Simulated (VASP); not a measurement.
**PtSO: single point with PBE**

Slab: PtSO, a slab with vacuum.

```
CELL_PARAMETERS angstrom
3.34291 0.00000 0.00000
-1.67146 2.89505 0.00000
0.00000 0.00000 29.10783
ATOMIC_POSITIONS crystal
Pt 0.00000 0.00000 0.31190
O 0.33333 0.66667 0.34504
S 0.66667 0.33333 0.27064
```

```
Program                : VASP 6.6.1
Task                   : single point
Functional             : PBE
Potentials or basis    : VASP PAW PBE potentials, release 64 (Pt, O, S)
Cutoff                 : 520 eV
k mesh                 : 6 × 6 × 1
Occupations            : gaussian, width 0.01 eV
Spin                   : no spin polarisation
Dipole correction      : yes
Further INCAR settings : ALGO = Normal; EDIFF = 1e-06; NBANDS = 18
```

| Quantity | Value |
| --- | --- |
| Largest force | 0.306 eV/Å |
| Band gap on the k mesh | 1.29 eV, indirect (least direct gap 1.63 eV) |

Forces in eV/Å, atoms in the order of the input:
```
Pt   0.000  0.000 -0.120
O    0.000  0.000  0.306
S    0.000  0.000 -0.186
```

Levels at points of the mesh, in eV from the valence-band top:
```csv
k point,band 8,band 9,band 10,band 11,band 12,band 13,band 14,band 15
"(0.00, 0.00, 0.00)",-1.61,-1.08,-1.08,-0.36,3.33,3.33,4.62,5.67
"(0.50, 0.00, 0.00)",-2.46,-2.04,-1.74,-1.15,2.41,3.00,5.91,7.27
```

Run time: 71 s on 1 thread of Intel(R) Xeon(R) Platinum 8375C CPU @ 2.90GHz (Ice Lake) (shared host), peak memory 0.43 GiB.

Caveat: spin-orbit coupling is left out, which moves the levels of the heavy elements.
